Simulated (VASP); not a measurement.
Set up this calculation in VASP 6.6.1, as the native input.

- Task: relaxation of cell and atoms
- Functional: PBE
- Potentials or basis: VASP PAW PBE potentials, release 64 (Hf_pv, B, F)
- Cutoff: 600 eV
- k mesh: 6 × 6 × 4
- Occupations: gaussian, width 0.1 eV
- Spin: no spin polarisation
- Dipole correction: no
- Further INCAR settings: ALGO = Normal; EDIFF = 1e-07; IBRION = 2; EDIFFG = -0.04; NSW = 90; ISIF = 3

The structure of HfBF lies in POSCAR:

```
HfBF
1.0
    3.9926012300      0.0000000000      0.0000000000
   -1.9963006200      3.4576940900      0.0000000000
    0.0000000000      0.0000000000      3.7609921200
Hf B F
1 1 1
Direct
    0.0000000000      0.0000000000      0.5000000000
    0.6666666700      0.3333333300      0.0000000000
    0.6666666700      0.3333333300      0.5000000000
```

The cell was generated, and may not be a known phase.

The input as run:

INCAR

```
SYSTEM = HfBF
PREC     = Accurate       ! precision mode
ENCUT    = 600            ! plane-wave cutoff, eV
EDIFF    = 1E-7           ! SCF threshold, eV
ISMEAR   = 0              ! smearing method
SIGMA    = 0.1            ! smearing width, eV
LREAL    = .FALSE.        ! projectors in reciprocal space
LASPH    = .TRUE.         ! aspherical terms in the spheres
NELM     = 120            ! most SCF steps
ALGO     = Normal         ! electronic algorithm
ISIF     = 3              ! what is computed and relaxed
LWAVE    = .FALSE.        ! write WAVECAR
LCHARG   = .FALSE.        ! write CHGCAR
GGA      = PE             ! functional
IBRION   = 2              ! ionic algorithm
NSW      = 90             ! ionic steps
EDIFFG   = -0.04          ! ionic threshold
GGA_COMPAT= .FALSE.      
NELMIN   = 4
```

KPOINTS

```
regular mesh
0
G
  6 6 4
  0 0 0
```

Potentials or basis: VASP PAW PBE potentials, release 64 (Hf_pv, B, F).

Command:

```console
$ cat potpaw_PBE.64/Hf_pv/POTCAR potpaw_PBE.64/B/POTCAR potpaw_PBE.64/F/POTCAR > POTCAR
$ mpirun -np 1 vasp_std > vasp.out
```

Results of the run:

```yaml
Relaxed_volume: 14.78 Å³/atom
Relaxed_cell: a = 3.776 Å, b = 3.776 Å, c = 3.591 Å, α = 90.00°, β = 90.00°, γ = 120.00°
Space_group_after_relaxing_to_0.1_Å: P-6m2 (No. 187)
Energy_gained_by_relaxing: 107.1 meV/atom
Ionic_steps: 3
Pressure_after_relaxing: 0.0 GPa
Band_gap_on_the_k_mesh: zero (bands 10 and 11 overlap by 2.38 eV)
```

Caveat: the k points lie up to 0.44 Å⁻¹ apart in the final cell, too coarse for converged energies and pressures of a metal; spin-orbit coupling is left out, which moves the levels of the heavy elements.

Run time: 60 s on 1 thread of Intel Xeon 8481C, on a shared host, peak memory 0.2 GiB.
